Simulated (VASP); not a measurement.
Wanted: the native input for a VASP 6.6.1 run.

```
Task                   : single point
Functional             : PBE
Dispersion             : D3(BJ)
Potentials or basis    : VASP PAW PBE potentials, release 64 (S, Hf_pv)
Cutoff                 : 400 eV
k mesh                 : 12 × 12 × 1
Occupations            : gaussian, width 0.04 eV
Spin                   : no spin polarisation
Dipole correction      : yes
Further INCAR settings : ALGO = Normal; EDIFF = 1e-06; NBANDS = 18; NELMDL = -8
```

The structure of HfS2 lies in POSCAR:

```
HfS2
1.0
    3.5943749694      0.0000000000      0.0000000000
   -1.7971874847      3.1128200342      0.0000000000
    0.0000000000      0.0000000000     22.4800000000
S Hf
2 1
Direct
    0.3333333333      0.6666666667      0.3265205554
    0.6666666667      0.3333333333      0.4569047630
    0.0000000000      0.0000000000      0.3917573330
```

These files were run (other wordings do the same):

INCAR

```
SYSTEM = HfS2
PREC = Accurate ; ENCUT = 400
EDIFF = 1E-6 ; ISMEAR = 0
SIGMA = 0.04 ; LREAL = .False.
LASPH = .True. ; NELM = 120
ALGO = Normal ; ISIF = 2
LWAVE = .False. ; LCHARG = .True.
LDIPOL = .True. ; IDIPOL = 3
DIPOL = 0.5 0.5 0.392 ; GGA = PE
IVDW = 12 ; LELF = .True.
LVHAR = .True. ; LVACPOTAV = .True.
NBANDS = 18 ; GGA_COMPAT = .False.
NELMDL = -8
```

KPOINTS

```
regular mesh
0
Gamma
  12 12 1
  0 0 0
```

Potentials or basis: VASP PAW PBE potentials, release 64 (S, Hf_pv).

The run is started by

```sh
$ cat potpaw_PBE.64/S/POTCAR potpaw_PBE.64/Hf_pv/POTCAR > POTCAR
$ mpirun -np 1 vasp_std > vasp.out
```

Results of the run:

```
Largest force              : 0.066 eV/Å
Band gap on the k mesh     : 1.14 eV (least direct gap 2.07 eV)
Dispersion energy per atom : -0.231 eV
```

Caveat: spin-orbit coupling is left out, which moves the levels of the heavy elements.

Wall time 46 s on 1 thread of AMD EPYC 9R45 (Zen 5), on a shared host, peak memory 0.25 GiB.
